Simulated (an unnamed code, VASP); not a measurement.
**One calculation of Co, two programs**

File INCAR:

```
PREC = Accurate ; ENCUT = 600
EDIFF = 1E-6 ; ISMEAR = -1
SIGMA = 0.1 ; LREAL = F
LASPH = T ; NELM = 80
ALGO = Normal ; ISIF = 3
LWAVE = F ; LCHARG = F
GGA = CA ; IBRION = 2
NSW = 80 ; EDIFFG = -0.01
```

KPOINTS

```
Automatic mesh
0
Gamma
  14 14 8
```

Contents of POSCAR:

```
Co
1.0
    2.5070990085      0.0000000000      0.0000000000
   -1.2535495042      2.1712114311      0.0000000000
    0.0000000000      0.0000000000      4.0686000000
Co
2
Direct
    0.3333333333      0.6666666667      0.2500000000
    0.6666666667      0.3333333333      0.7500000000
```

Input for the unnamed code:

```yaml
crystal:
  lattice:
    - [2.5070990085, 0.0, 0.0]
    - [-1.2535495042, 2.1712114311, 0.0]
    - [0.0, 0.0, 4.0686]
  atoms:
    - { symbol: Co, position: [0.3333333333, 0.6666666667, 0.25] }
    - { symbol: Co, position: [0.6666666667, 0.3333333333, 0.75] }
hamiltonian:
  xc: lda
  pseudopotentials:
    kind: paw
    paw:
      Co: "pseudopotentials/Co.paw"
basis:
  ecutwfc: 420
  fft_grid_basis: typed
kpoints:
  mp_grid: { grid: [14, 14, 8], shift: [0, 0, 0] }
magnetization:
  spin_polarized: false
scf:
  occupations: { method: fermi_dirac, width: 0.1 }
relax:
  max_steps: 60
  f_tol: 0.01
  cell: {}
```

Alike in both runs: task relaxation of cell and atoms; functional LDA; k mesh 14 × 14 × 8; occupations fermi-dirac, width 0.1 eV; no spin polarisation.

|  | VASP | unnamed code |
| --- | --- | --- |
| version | VASP 6.6.1 | unnamed code |
| potentials or method | VASP PAW LDA potentials, release 64 (Co), cutoff 600 eV | plane waves (420 eV) with PAW, scalar-relativistic |
| valence electrons in the cell | 18 | 34 |

|  | VASP | unnamed code | unnamed code less VASP |
| --- | --- | --- | --- |
| relaxed volume (Å³/atom) | 9.61 | 9.64 | +0.029 |
| relaxed cell length with the largest relative difference (Å) | 3.861 | 3.866 | +0.0047 |

LDA's correlation is that of Perdew and Zunger in VASP and of Perdew and Wang (1992) in the unnamed code. VASP's potentials hold 18 valence electrons a cell and the unnamed code's 34, so a difference there can come from the potentials and not from the codes.
